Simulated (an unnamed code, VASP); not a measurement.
# Ag2O: VASP beside the unnamed code

INCAR

```
SYSTEM = Ag2O
  PREC = Accurate
  ENCUT = 600
  EDIFF = 1E-6
  ISMEAR = -1
  SIGMA = 0.05
  LREAL = .False.
  LASPH = .True.
  NELM = 120
  ALGO = Normal
  ISIF = 2
  LWAVE = .False.
  LCHARG = .False.
  GGA = PE
  NBANDS = 37
  GGA_COMPAT = .False.
```

KPOINTS

```
Automatic mesh
0
Gamma
  6 6 6
  0 0 0
```

Contents of POSCAR:

```
Ag2O
1.0
    4.7180000000      0.0000000000      0.0000000000
    0.0000000000      4.7180000000      0.0000000000
    0.0000000000      0.0000000000      4.7180000000
Ag O
4 2
Direct
    0.7500000000      0.2500000000      0.7500000000
    0.7500000000      0.7500000000      0.2500000000
    0.2500000000      0.7500000000      0.7500000000
    0.2500000000      0.2500000000      0.2500000000
    0.5000000000      0.5000000000      0.5000000000
    0.0000000000      0.0000000000      0.0000000000
```

Contents of input.yaml:

```yaml
crystal:
  lattice:
    - [4.718, 0.0, 0.0]
    - [0.0, 4.718, 0.0]
    - [0.0, 0.0, 4.718]
  atoms:
    - { symbol: Ag, position: [0.75, 0.25, 0.75] }
    - { symbol: Ag, position: [0.75, 0.75, 0.25] }
    - { symbol: Ag, position: [0.25, 0.75, 0.75] }
    - { symbol: Ag, position: [0.25, 0.25, 0.25] }
    - { symbol: O, position: [0.5, 0.5, 0.5] }
    - { symbol: O, position: [0.0, 0.0, 0.0] }
hamiltonian:
  xc: pbe
  pseudopotentials: { kind: paw }
kpoints:
  mp_grid: { grid: [6, 6, 6] }
scf:
  occupations: { method: fermi_dirac, width: 0.05 }
output:
  forces: true
  stress: true
  eigenvalues: true
```

Alike in both runs: task single point; functional PBE; k mesh 6 × 6 × 6; occupations fermi-dirac, width 0.05 eV; no spin polarisation.

|  | VASP | unnamed code |
| --- | --- | --- |
| version | VASP 6.6.1 | unnamed code |
| potentials or method | VASP PAW PBE potentials, release 64 (Ag, O) | unnamed-code PAW |
| plane-wave cutoff (eV) | 600 | 420 |
| valence electrons in the cell | 56 | 88 |

```tsv
	VASP	unnamed code	unnamed code less VASP
pressure (GPa)	4.7	4.9	+0.18
```

The functional is the same, so the differences come from potentials, cutoffs and numerics. VASP's potentials hold 56 valence electrons a cell and the unnamed code's 88, so a difference there can come from the potentials and not from the codes.

How long it took:

- unnamed code: 2.6 s of wall time on 2 threads of an Arm Neoverse V1, started by `dft run input.yaml --threads 2 --pin off --max-ram 5120MiB --backend cpu --events-out ev --progress --plain --runs-dir out`.

Each run was timed once on a host shared with other jobs, which can slow it. A run may also have computed things that aren't shown. The unnamed code was a development build. These times show the scale of the cost.
